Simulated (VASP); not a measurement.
Set up this calculation in VASP 6.6.1, as the native input.

| Item | Value |
| --- | --- |
| Task | single point |
| Functional | PBE |
| Dispersion | D3(BJ) |
| Potentials or basis | VASP PAW PBE potentials, release 64 (Ga_d, N) |
| Cutoff | 520 eV |
| k mesh | 9 × 9 × 1 |
| Occupations | gaussian, width 0.05 eV |
| Spin | no spin polarisation |
| Dipole correction | yes |
| Further INCAR settings | ALGO = Normal; EDIFF = 1e-06; NBANDS = 26; NELMDL = -8 |

The structure of GaN lies in POSCAR:

```
GaN
1.0
    3.2065727982      0.0000000000      0.0000000000
   -1.6032863991      2.7769735023      0.0000000000
    0.0000000000      0.0000000000     17.5000000000
Ga N
2 2
Direct
    0.3333333333      0.6666666667      0.2571428571
    0.8333333333      1.0000000000      0.5085714286
    0.6666666667      0.3333333333      0.2571428571
    0.5000000000      1.3333333333      0.5085714286
```

This cell differs from its parent crystal: layers slid over each other.

One way to write it, as run:

INCAR

```
  PREC = Accurate
  ENCUT = 520
  EDIFF = 1E-6
  ISMEAR = 0
  SIGMA = 0.05
  LREAL = F
  LASPH = T
  NELM = 120
  ALGO = Normal
  ISIF = 2
  LWAVE = F
  LCHARG = F
  LDIPOL = T
  IDIPOL = 3
  DIPOL = 0.5 0.5 0.383
  GGA = PE
  IVDW = 12
  NBANDS = 26
  GGA_COMPAT = F
  NELMDL = -8
```

KPOINTS

```
Automatic mesh
0
Gamma
  9 9 1
```

Potentials or basis: VASP PAW PBE potentials, release 64 (Ga_d, N).

The run is started by

```sh
$ cat potpaw_PBE.64/Ga_d/POTCAR potpaw_PBE.64/N/POTCAR > POTCAR
$ mpirun -np 1 vasp_std > vasp.out
```

It gave:

```
Largest force              : 0.056 eV/Å
Band gap on the k mesh     : 1.84 eV (least direct gap 2.20 eV)
Dispersion energy per atom : -0.113 eV
```

Caveat: the cell differs from its parent crystal (layers slid over each other).

Wall time 3.7 min on 1 thread of Intel Xeon 8481C, with other jobs on the host, peak memory 0.35 GiB.
